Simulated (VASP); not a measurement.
K2Be3Pd: relaxation of cell and atoms with PBE

The system is K2Be3Pd.

```
CELL_PARAMETERS angstrom
4.43303 0.00000 0.00000
-2.21652 3.83912 0.00000
0.00000 0.00000 7.14366
ATOMIC_POSITIONS crystal
K 0.33333 0.66667 0.25864
K 0.66667 0.33333 0.74136
Be 0.00000 0.00000 0.50000
Be 0.66667 0.33333 0.35706
Be 0.33333 0.66667 0.64294
Pd 0.00000 0.00000 0.00000
```

The cell was generated, and may not be a known phase.

```
Program                : VASP 6.6.1
Task                   : relaxation of cell and atoms
Functional             : PBE
Potentials or basis    : VASP PAW PBE potentials, release 64 (K_sv, Be, Pd)
Cutoff                 : 600 eV
k mesh                 : 6 × 6 × 4
Occupations            : gaussian, width 0.1 eV
Spin                   : no spin polarisation
Dipole correction      : no
Further INCAR settings : ALGO = Normal; EDIFF = 1e-06; IBRION = 2; EDIFFG = -0.04; NSW = 90; ISIF = 3
```

| Item | Value |
| --- | --- |
| Relaxed volume | 21.71 Å³/atom |
| Relaxed cell | a = 3.725 Å, b = 3.725 Å, c = 10.839 Å, α = 90.00°, β = 90.00°, γ = 120.00° |
| Space group after relaxing (to 0.1 Å) | P-3m1 (No. 164) |
| Energy gained by relaxing | 1044.2 meV/atom |
| Ionic steps | 23 |
| Pressure after relaxing | -0.2 GPa |
| Largest force after relaxing | 0.013 eV/Å |
| Band gap on the k mesh | zero (bands 17 and 18 overlap by 2.37 eV) |

Forces on the atoms (eV/Å):
```
K    0.000  0.000 -0.003
K    0.000  0.000  0.003
Be   0.000  0.000  0.000
Be   0.000  0.000 -0.013
Be   0.000  0.000  0.013
Pd   0.000  0.000  0.000
```

Step by step:
| step | energy change (eV) | largest force (eV/Å) | pressure (GPa) | volume (Å³) |
| --- | --- | --- | --- | --- |
| 1 | 0.0000 | 2.2576 | 4.32 | 121.58 |
| 2 | -0.7297 | 1.6151 | 0.64 | 131.43 |
| 3 | -1.2171 | 0.9748 | -3.36 | 151.21 |
| 4 | -1.7180 | 0.9965 | -3.08 | 142.55 |
| 5 | -2.4823 | 0.6318 | 0.96 | 118.54 |
| 6 | -2.6979 | 0.5656 | 1.05 | 119.87 |
| 7 | -2.9967 | 1.1516 | 2.78 | 122.94 |
| 8 | -3.1019 | 1.2054 | 2.54 | 124.98 |
| 9 | -3.3681 | 1.2733 | 1.88 | 130.84 |
| 10 | -3.6348 | 1.9985 | 0.48 | 141.52 |
| 11 | -4.1747 | 1.8322 | -0.44 | 146.21 |
| 12 | -5.0357 | 1.5500 | -2.46 | 157.08 |
| 13 | -5.3956 | 1.2259 | -1.03 | 147.99 |
| 14 | -5.6474 | 0.9177 | 2.58 | 132.74 |
| 15 | -5.9241 | 0.6890 | 1.12 | 135.24 |
| 16 | -6.0727 | 0.4313 | -1.00 | 139.02 |
| 17 | -6.1606 | 0.3845 | -0.70 | 134.93 |
| 18 | -6.2165 | 0.2755 | 0.30 | 127.41 |
| 19 | -6.2206 | 0.2999 | 0.03 | 129.10 |
| 20 | -6.2555 | 0.1243 | 0.21 | 128.49 |
| 21 | -6.2638 | 0.0443 | 0.36 | 128.02 |
| 22 | -6.2639 | 0.0392 | 0.37 | 127.99 |
| 23 | -6.2653 | 0.0130 | -0.19 | 130.27 |

Final structure:
```
K Be Pd
1.0
     3.72528    0.00000    0.00000
    -1.86264    3.22619    0.00000
     0.00000    0.00000   10.83900
K Be Pd
2 3 1
Direct
  0.33333 0.66667 0.22171
  0.66667 0.33333 0.77829
  0.00000 0.00000 0.50000
  0.66667 0.33333 0.49376
  0.33333 0.66667 0.50624
  0.00000 0.00000 0.00000
```

Levels at points of the mesh, in eV from the Fermi level:
```tsv
k point	band 13	band 14	band 15	band 16	band 17	band 18	band 19	band 20	band 21
(0.00, 0.00, 0.00)	-1.53	-1.53	-1.37	-1.37	0.51	1.93	2.38	2.40	2.40
(0.50, 0.00, 0.00)	-1.70	-1.47	-1.08	-0.89	0.49	0.65	1.21	1.32	2.46
(0.00, 0.00, 0.50)	-1.53	-1.53	-1.37	-1.37	-0.23	2.38	2.38	2.40	2.40
(0.50, 0.00, 0.50)	-1.69	-1.48	-1.08	-0.89	0.49	0.66	1.11	1.35	2.59
```

Run time: 63 min on 1 thread of Intel Xeon 8259CL, with other jobs on the host, peak memory 0.3 GiB.

Caveat: a cell axis changed by over 15 % at a fixed basis, so the end point is rough.
